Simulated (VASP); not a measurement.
## Nb: single point with LDA

Nb:

```
CELL_PARAMETERS angstrom
-1.62372 1.62372 1.62372
1.62372 -1.62372 1.62372
1.62372 1.62372 -1.62372
ATOMIC_POSITIONS crystal
Nb 0.00000 0.00000 0.00000
```

| Quantity | Value |
| --- | --- |
| Program | VASP 6.6.1 |
| Task | single point |
| Functional | LDA |
| Potentials or basis | VASP PAW LDA potentials, release 64 (Nb_sv) |
| Cutoff | 400 eV |
| k mesh | 18 × 18 × 18 |
| Occupations | gaussian, width 0.05 eV |
| Spin | no spin polarisation |
| Dipole correction | no |
| k mesh for the DOS | 27 × 27 × 27 |
| Occupations for the DOS | tetrahedron |
| Further INCAR settings | ALGO = Normal; EDIFF = 1e-06; NBANDS = 12 |

The valence electrons inside the program's atomic spheres are Nb 10.84.

Levels at points of the mesh, in eV from the Fermi level:
```csv
k point,band 2,band 3,band 4,band 5,band 6,band 7,band 8,band 9,band 10,band 11
"(0.00, 0.00, 0.00)",-29.33,-29.33,-29.33,-5.98,0.33,0.33,0.33,3.41,3.41,14.38
```

Run time: 85 s on 1 thread of Intel Xeon 8481C, with other jobs on the host, peak memory 0.23 GiB.
